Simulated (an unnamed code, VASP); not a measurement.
## One calculation of Si3BTe2, two programs

```
CELL_PARAMETERS angstrom
2.99113 0.00000 0.00000
0.00000 2.99113 0.00000
0.00000 0.00000 13.38422
ATOMIC_POSITIONS crystal
Si 0.50000 0.50000 0.08792
Si 0.50000 0.50000 0.50000
Si 0.50000 0.50000 0.91208
B 0.00000 0.00000 0.00000
Te 0.00000 0.00000 0.32348
Te 0.00000 0.00000 0.67652
```

Change from the starting cell: species swapped into the Pr3MgAl2 type (P4/mmm, No. 123).

Alike in both runs: functional PBE; k mesh 12 × 12 × 4; occupations gaussian, width 0.1 eV; no spin polarisation.

The unnamed code relaxed the structure, and its values are those at the end. VASP's run is a single point on that final structure, the one shown.

|  | VASP | unnamed code |
| --- | --- | --- |
| version | VASP 6.6.1 | unnamed code |
| potentials or method | VASP PAW PBE potentials, release 64 (Si, B, Te) | scalar-relativistic, plane waves, PAW |
| plane-wave cutoff (eV) | 520 | 420 |
| valence electrons in the cell | 27 | 47 |

```tsv
	VASP	unnamed code	unnamed code less VASP
gap on the k mesh at the Fermi level (eV)	none	none	-
pressure (GPa)	0.0	0.0	+0.04
```

A gap of «none» marks a metal or a gap that the smearing closes. VASP's potentials hold 27 valence electrons a cell and the unnamed code's 47, so a difference there can come from the potentials and not from the codes.

Spin-orbit coupling is off throughout.

Cost of the runs:

|  | unnamed code | VASP |
| --- | --- | --- |
| wall time | 23 s | not given |
| run on | 1 thread | 1 core |
| processor | Intel Xeon 6975P-C (Granite Rapids) | virtual AMD Turin |
| launch command | `dft run input.yaml --threads 1 --pin off --max-ram 2560MiB --backend cpu --events-out ev --progress --plain --runs-dir out` | `mpirun -np 1 vasp_std > vasp.out` |

Each run was timed once on a host shared with other jobs, which can slow it. The unnamed code's time covers its whole relaxation, of 2 steps. The unnamed code was a development build.
